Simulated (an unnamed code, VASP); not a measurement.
## TiAl5: VASP beside the unnamed code

```xyz
6
Lattice="2.8701 0.0000 0.0000 -1.4351 2.4856 0.0000 0.0000 0.0000 14.0003" Properties=species:S:1:pos:R:3 pbc="T T T"
Ti    1.4351    0.8285    4.7548
Al    0.0000    0.0000    0.1007
Al    0.0000    1.6571    2.4655
Al    0.0000    1.6571    7.0309
Al    1.4351    0.8285    9.3593
Al    0.0000    1.6571   11.7407
```

Alike in both runs: functional PBE; k mesh 18 × 18 × 4; occupations gaussian, width 0.1 eV; no spin polarisation.

The unnamed code relaxed the structure, and its values are those at the end. VASP's run is a single point on that final structure, the one shown.

|  | VASP | unnamed code |
| --- | --- | --- |
| version | VASP 6.6.1 | unnamed code |
| potentials or method | VASP PAW PBE potentials, release 64 (Ti_sv, Al) | scalar-relativistic, plane waves, PAW |
| plane-wave cutoff (eV) | 520 | 420 |
| valence electrons in the cell | 27 | 27 |

The unnamed code gave:

```
gap on the k mesh at the Fermi level (eV) : none
pressure (GPa)                            : 0.0
```

Q: Which values does VASP return?

A: gap on the k mesh at the Fermi level (eV): none; pressure (GPa): -0.1.

A gap of «none» marks a metal or a gap that the smearing closes.

Run times:

|  | VASP | unnamed code |
| --- | --- | --- |
| wall time | not given | 45 s |
| run on | 1 core | 1 thread |
| processor | Intel Xeon Platinum 8488C (Sapphire Rapids) | AMD EPYC 9R45 (Zen 5) |
| launch command | `mpirun -np 1 vasp_std > vasp.out` | `dft run input.yaml --threads 1 --pin off --max-ram 2560MiB --backend cpu --events-out ev --progress --plain --runs-dir out` |

Each run was timed once on a shared host, so it is rough. The unnamed code's time covers its whole relaxation, of 4 steps. The unnamed code was a development build.
